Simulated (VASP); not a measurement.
# GaAs (Imm2) in VASP: relaxation of the atoms with PBEsol

Aim: the relaxation of the atoms of GaAs with PBEsol.

All numbers are computed with VASP 6.6.1; they aren't measurements. Logs are shortened: lines on timing, memory, paths and dates and some standing lists are left out, and cuts for length are marked.

### Step 1. The cell of the first run

The structure is orthorhombic, space group Imm2 (No. 44). Conventional cell: a = 3.962 Å, b = 4.025 Å, c = 5.603 Å, α = 90.00°, β = 90.00°, γ = 90.00°. Within 3.2 Å of Ga (site symmetry mm2) lie 4 As at 2.43 to 2.44 Å. As (site symmetry mm2) has 4 Ga at 2.43 to 2.44 Å within 3.2 Å.

### Step 2. Relaxation of the atoms, PBEsol (strained cell)

INCAR reads:

```
SYSTEM = GaAs
PREC = Accurate
ENCUT = 450
EDIFF = 1E-7
ISMEAR = 0
SIGMA = 0.02
LREAL = .False.
LASPH = .True.
NELM = 120
ALGO = Normal
ISIF = 2
LWAVE = .False.
LCHARG = .False.
GGA = PS
IBRION = 2
NSW = 60
EDIFFG = -0.002
GGA_COMPAT = .False.
NELMIN = 4
```

KPOINTS reads:

```
regular mesh
0
Gamma
  10 10 10
  0 0 0
```

POSCAR reads:

```
GaAs
1.0
    0.0223259326      2.8237427595      2.8014168268
    2.8237427595      0.0223259326      2.8014168268
    2.8460686921      2.8460686921      0.0000000000
Ga As
1 1
Direct
    0.0011694798      0.0011694798     -0.0011694798
    0.2488305202      0.2488305202      0.2511694798
```

Potentials or basis: VASP PAW PBE potentials, release 64 (Ga_d, As).

Launch:

```console
$ cat potpaw_PBE.64/Ga_d/POTCAR potpaw_PBE.64/As/POTCAR > POTCAR
$ mpirun -np 1 vasp_std > vasp.out
```

OUTCAR:

```text
SYSTEM = GaAs
   PREC = Accurate
   ENCUT = 450
   EDIFF = 1E-7
   ISMEAR = 0
   LREAL = .False.
   LASPH = .True.
   NELM = 120
   ISIF = 2
   GGA = PS
   IBRION = 2
   NSW = 60
   EDIFFG = -0.002
   NELMIN = 4

 ion  position               nearest neighbor table
   1  0.001  0.001  0.999-   2 2.43   2 2.43   2 2.44   2 2.44
   2  0.249  0.249  0.251-   1 2.43   1 2.43   1 2.44   1 2.44

  LATTYP: Found a body centered orthorhombic cell.
 ALAT       =     3.9618016705
 B/A-ratio  =     1.0159390294
 C/A-ratio  =     1.4142135623

  Lattice vectors:

 A1 = (   2.8237427595,   0.0223259326,  -2.8014168268)
 A2 = (  -2.8237427595,  -0.0223259326,  -2.8014168268)
 A3 = (   0.0223259326,   2.8237427595,   2.8014168268)

Analysis of symmetry for initial positions (statically):
=====================================================================
 Subroutine PRICEL returns:
 Original cell was already a primitive cell.

 Routine SETGRP: Setting up the symmetry group for a
 body centered orthorhombic supercell.

 Subroutine GETGRP returns: Found  4 space group operations
 (whereof  4 operations were pure point group operations)
 out of a pool of  8 trial point group operations.

The static configuration has the point symmetry C_2v.

Analysis of symmetry for dynamics (positions and initial velocities):
=====================================================================
 Subroutine PRICEL returns:
 Original cell was already a primitive cell.

 Routine SETGRP: Setting up the symmetry group for a
 body centered orthorhombic supercell.

 Subroutine GETGRP returns: Found  4 space group operations
 (whereof  4 operations were pure point group operations)
 out of a pool of  8 trial point group operations.

The dynamic configuration has the point symmetry C_2v.

 Subroutine INISYM returns: Found  4 space group operations
 (whereof  4 operations are pure point group operations),
 and found     1 'primitive' translations

----------------------------------------------------------------------------------------

                                     Primitive cell

  volume of cell :      44.6715

  direct lattice vectors                    reciprocal lattice vectors
     0.022325933  2.823742759  2.801416827    -0.178481115  0.178481115  0.178481115
     2.823742759  0.022325933  2.801416827     0.178481115 -0.178481115  0.178481115
     2.846068692  2.846068692  0.000000000     0.175680932  0.175680932 -0.178481115

  length of vectors
     3.977682473  3.977682473  4.024948944     0.309138360  0.309138360  0.305913531

  position of ions in fractional coordinates (direct lattice)
     0.001169480  0.001169480  0.998830520
     0.248830520  0.248830520  0.251169480

  ion indices of the primitive-cell ions
   primitive index   ion index
                 1           1
                 2           2

----------------------------------------------------------------------------------------

 KPOINTS: regular mesh

Automatic generation of k-mesh.
 Grid dimensions read from file:
 generate k-points for:   10   10   10

 Generating k-lattice:

  Cartesian coordinates                     Fractional coordinates (reciprocal lattice)
    -0.017848112  0.017848112  0.017848112     0.100000000 -0.000000000  0.000000000
     0.017848112 -0.017848112  0.017848112    -0.000000000  0.100000000  0.000000000
     0.017568093  0.017568093 -0.017848112     0.000000000  0.000000000  0.100000000

  Length of vectors
     0.030913836  0.030913836  0.030591353

  Shift w.r.t. Gamma in fractional coordinates (k-lattice)
     0.000000000  0.000000000  0.000000000

 Subroutine IBZKPT returns following result:
 ===========================================

 Found    171 irreducible k-points:

 Following reciprocal coordinates:
            Coordinates               Weight
  0.000000  0.000000  0.000000      1.000000
  0.100000 -0.000000  0.000000      4.000000
  0.200000 -0.000000  0.000000      4.000000
  0.300000  0.000000  0.000000      4.000000
  0.400000  0.000000  0.000000      4.000000
  0.500000 -0.000000  0.000000      2.000000
[... 16 lines left out ...]
  0.300000  0.300000  0.000000      2.000000
  0.400000  0.300000  0.000000      4.000000
 [... further k-points ...]
   k-points           NKPTS =    171   k-points in BZ     NKDIM =    171   number of bands    NBANDS=     13
   number of dos      NEDOS =    301   number of ions     NIONS =      2
   total plane-waves  NPLWV =  21952
   dimension x,y,z NGX =    28 NGY =   28 NGZ =   28
   dimension x,y,z NGXF=    56 NGYF=   56 NGZF=   56
   ions per type =               1   1
   NGX,Y,Z   is equivalent  to a cutoff of  11.70, 11.70, 11.57 a.u.
   NGXF,Y,Z  is equivalent  to a cutoff of  23.41, 23.41, 23.13 a.u.
 SYSTEM =  GaAs
   PREC   = accura    normal or accurate (medium, high low for compatibility)
   ISTART =      0    job   : 0-new  1-cont  2-samecut
   ICHARG =      2    charge: 1-file 2-atom 10-const
   ISPIN  =      1    spin polarized calculation?
   LNONCOLLINEAR =      F non collinear calculations
   LSORBIT =      F    spin-orbit coupling
   LASPH  =      T    aspherical Exc in radial PAW
   ENCUT  =  450.0 eV  33.07 Ry    5.75 a.u.   6.88  6.88  6.96*2*pi/ulx,y,z
   NELM   =    120;   NELMIN=  4; NELMDL= -5     # of ELM steps
   EDIFF  = 0.1E-06   stopping-criterion for ELM
   LREAL  =      F    real-space projection
   EDIFFG = -.2E-02   stopping-criterion for IOM
   NSW    =     60    number of steps for IOM
   IBRION =      2    ionic relax: 0-MD 1-quasi-New 2-CG
   NFREE  =      1    steps in history (QN), initial steepest desc. (CG)
   ISIF   =      2    stress and relaxation
   ISYM   =      2    0-nonsym 1-usesym 2-fastsym
   POTIM  = 0.5000    time-step for ionic-motion
   TEBEG  =    0.0;   TEEND  =   0.0 temperature during run
   PSTRESS=    0.0 pullay stress
   NELECT =      18.0000    total number of electrons
   NUPDOWN=      -1.0000    fix difference up-down
   EMIN   =  10.00;   EMAX   =-10.00  energy-range for DOS
   EFERMI =   0.00;   METHOD = LEGACY
   ISMEAR =     0;   SIGMA  =   0.02  broadening in eV -4-tet -1-fermi 0-gaus
   EFERMI_NEDOS =   21; number of points for ismear=-14 and -15
   IALGO  =     38    algorithm
   IMIX   =      4    mixing-type and parameters
     AMIX     =   0.40;   BMIX     =  1.00
     AMIX_MAG =   1.60;   BMIX_MAG =  1.00
  volume/ion in A,a.u.               =      22.34       150.73
  Fermi-wavevector in a.u.,A,eV,Ry     =   1.209174  2.285007 19.893095  1.462101
  Thomas-Fermi vector in A             =   2.344759
   LORBIT       =      0    0 simple, 1 ext, 2 COOP (PROOUT), +10 PAW based schemes
   GGA     = PS    functional components
   LHFCALC =     F    Hartree Fock is set to
   AEXX    =    0.0000 exact exchange contribution
   IVDW    =     0    specifies the selected vdW correction
   LEPSILON=     F    determine dielectric tensor
   LRPA    =     F    only Hartree local field effects (RPA)
 conjugate gradient relaxation of ions
 non-spin polarized calculation
 Gauss-broadening in eV      SIGMA  =   0.02
  energy-cutoff  :      450.00
  volume of cell :       44.67
 maximum number of plane-waves:       982
   NGX = 13   NGY = 13   NGZ = 13

 number of electron      17.9999988 magnetization

 Free energy of the ion-electron system (eV)
  ---------------------------------------------------
  ext. energy  EPLUGINS =         0.00000000
  ---------------------------------------------------
  free energy    TOTEN  =        -9.08595438 eV

  energy without entropy =       -9.08595438  energy(sigma->0) =       -9.08595438

 E-fermi :   4.0798     XC(G=0):  -9.8240

 val. band max:        3.9599153007   @ k =   0.0000   0.0000   0.0000
 cond. band min:       4.4462806961   @ k =   0.0000   0.0000   0.0000
 fundamental gap:      0.4863653954
 Fermi energy:         4.0797955741

 k-point     1 :       0.0000    0.0000    0.0000
  band No.  band energies     occupation
      1     -10.8856      2.00000
      2     -10.8855      2.00000
      3     -10.8837      2.00000
      4     -10.8027      2.00000
      5     -10.8015      2.00000
      6      -8.9238      2.00000
      7       3.8330      2.00000
      8       3.9365      2.00000
      9       3.9599      2.00000
     10       4.4463      0.00000
     11       7.5282      0.00000
     12       7.5978      0.00000
     13       7.6965      0.00000

 k-point     2 :       0.1000   -0.0000    0.0000
  band No.  band energies     occupation
      1     -10.8951      2.00000
      2     -10.8830      2.00000
      3     -10.8817      2.00000
      4     -10.8029      2.00000
      5     -10.8017      2.00000
      6      -8.8018      2.00000
      7       2.4293      2.00000
      8       3.6660      2.00000
      9       3.7784      2.00000
     10       5.3714      0.00000
     11       7.7746      0.00000
     12       7.8738      0.00000
     13       7.9099      0.00000

 k-point     3 :       0.2000   -0.0000    0.0000
  band No.  band energies     occupation
      1     -10.9192      2.00000
      2     -10.8768      2.00000
      3     -10.8757      2.00000
      4     -10.8027      2.00000
      5     -10.8017      2.00000
      6      -8.4513      2.00000
      7       0.6181      2.00000
      8       3.3089      2.00000
      9       3.4213      2.00000
     10       5.4200      0.00000
     11       8.2477      0.00000
     12       8.3404      0.00000
     13       9.0811      0.00000
[... 305 lines left out ...]
 k-point    23 :       0.3000    0.3000    0.0000
  band No.  band energies     occupation
      1     -10.9694      2.00000
      2     -10.8530      2.00000
      3     -10.8514      2.00000
      4     -10.8201      2.00000
      5     -10.7925      2.00000
      6      -7.5873      2.00000
      7      -0.9695      2.00000
      8       1.7106      2.00000
      9       1.8895      2.00000
     10       5.4650      0.00000
     11       6.7739      0.00000
     12      11.3652      0.00000
     13      11.3907      0.00000

 k-point    24 :       0.4000    0.3000    0.0000
  band No.  band energies     occupation
      1     -10.9825      2.00000
      2     -10.8483      2.00000
      3     -10.8449      2.00000
      4     -10.8222      2.00000
      5     -10.7912      2.00000
      6      -7.1313      2.00000
      7      -1.7778      2.00000
      8       1.3036      2.00000
      9       1.4886      2.00000
     10       5.5506      0.00000
     11       6.7573      0.00000
     12      11.2031      0.00000
     13      11.8432      0.00000

 [... further k-points ...]

------------------------ aborting loop because EDIFF is reached ----------------------------------------

  FORCE on cell =-STRESS in cart. coord.  units (eV):
  Direction    XX          YY          ZZ          XY          YZ          ZX
  --------------------------------------------------------------------------------------
  -------------------------------------------------------------------------------------
  Total        0.2597791      0.2597791      0.3874356     -0.2438820      0.0000000      0.0000000
  in kB        9.3171690      9.3171690     13.8956621     -8.7470070      0.0000000      0.0000000
  external PRESSURE =      10.8433334 kB  Pullay stress =       0.0000000 kB

 VOLUME and BASIS-vectors are now :
 -----------------------------------------------------------------------------
  energy-cutoff  :      450.00
  volume of cell :       44.67
      direct lattice vectors                 reciprocal lattice vectors
     0.022325933  2.823742759  2.801416827    -0.178481115  0.178481115  0.178481115
     2.823742759  0.022325933  2.801416827     0.178481115 -0.178481115  0.178481115
     2.846068692  2.846068692  0.000000000     0.175680932  0.175680932 -0.178481115

 POSITION                                       TOTAL-FORCE (eV/Angst)
 -----------------------------------------------------------------------------------
      2.84607      2.84607      0.00655        -0.000000     -0.000000     -0.000769
      1.42303      1.42303      1.39416         0.000000      0.000000      0.000769
 -----------------------------------------------------------------------------------
    total drift:                                0.000002      0.000002      0.000244

  FREE ENERGIE OF THE ION-ELECTRON SYSTEM (eV)
  ---------------------------------------------------
  free  energy   TOTEN  =        -9.0859543793 eV

  energy  without entropy=       -9.0859543793  energy(sigma->0) =       -9.08595438

 reached required accuracy - stopping structural energy minimisation
```

Run time: 1.8 min. Hardware: 1 thread of Intel Xeon 8259CL, shared host; peak memory 0.22 GiB.

Results:

| Item | Value |
| --- | --- |
| Free energy | -9.0860 eV |
| Pressure after relaxing | 1.1 GPa |
| Band gap on the k mesh | 0.49 eV |

Final structure:
```
CELL_PARAMETERS angstrom
0.02233 2.82374 2.80142
2.82374 0.02233 2.80142
2.84607 2.84607 0.00000
ATOMIC_POSITIONS crystal
Ga 0.00117 0.00117 0.99883
As 0.24883 0.24883 0.25117
```

Caveat: the cell differs from its parent crystal (strained cell); the relaxation stopped at its first step, so nothing moved; the PAW data sets were made with another functional, which shifts forces and pressure a little. A k mesh can miss the band edges.
